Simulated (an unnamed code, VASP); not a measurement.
# Ba2Ir in VASP and in the unnamed code

```
Ba Ir
1.0
     5.37734    0.00000    0.00000
    -2.68867    4.65692    0.00000
     0.00000    0.00000    3.36798
Ba Ir
2 1
Direct
  0.33333 0.66667 0.50000
  0.66667 0.33333 0.50000
  0.00000 0.00000 0.00000
```

Alike in both runs: task relaxation of cell and atoms; functional PBE; k mesh 6 × 6 × 6; occupations gaussian, width 0.1 eV; no spin polarisation.

```csv
,VASP,unnamed code
version,VASP 6.6.1,unnamed code
potentials or method,"VASP PAW PBE potentials, release 64 (Ba_sv, Ir)","scalar-relativistic, plane waves, PAW"
plane-wave cutoff (eV),600,420
valence electrons in the cell,29,37
```

VASP gave:

* gap on the k mesh at the Fermi level, each at its own relaxed structure (eV): none
* relaxed volume (Å³/atom): 29.20
* relaxed length of the cell vector where the two differ most in proportion (Å): 3.382

Which values does the unnamed code return?

gap on the k mesh at the Fermi level, each at its own relaxed structure (eV): none; relaxed volume (Å³/atom): 28.02; relaxed length of the cell vector where the two differ most in proportion (Å): 3.325.

A gap of «none» marks a metal or a gap that the smearing closes. VASP's potentials hold 29 valence electrons a cell and the unnamed code's 37, so a difference there can come from the potentials and not from the codes.

Neither program's run includes spin-orbit coupling.

How long it took:

- unnamed code: 10 s of wall time on 1 thread of an Arm Neoverse V2, started by `dft run input.yaml --threads 1 --pin off --max-ram 2560MiB --backend cpu --events-out ev --progress --plain --runs-dir out`.

Each time is that of a single run on a shared host, so it is rough. The unnamed code's time covers its whole relaxation, of 3 steps. The unnamed code was a development build. These times show the scale of the cost.
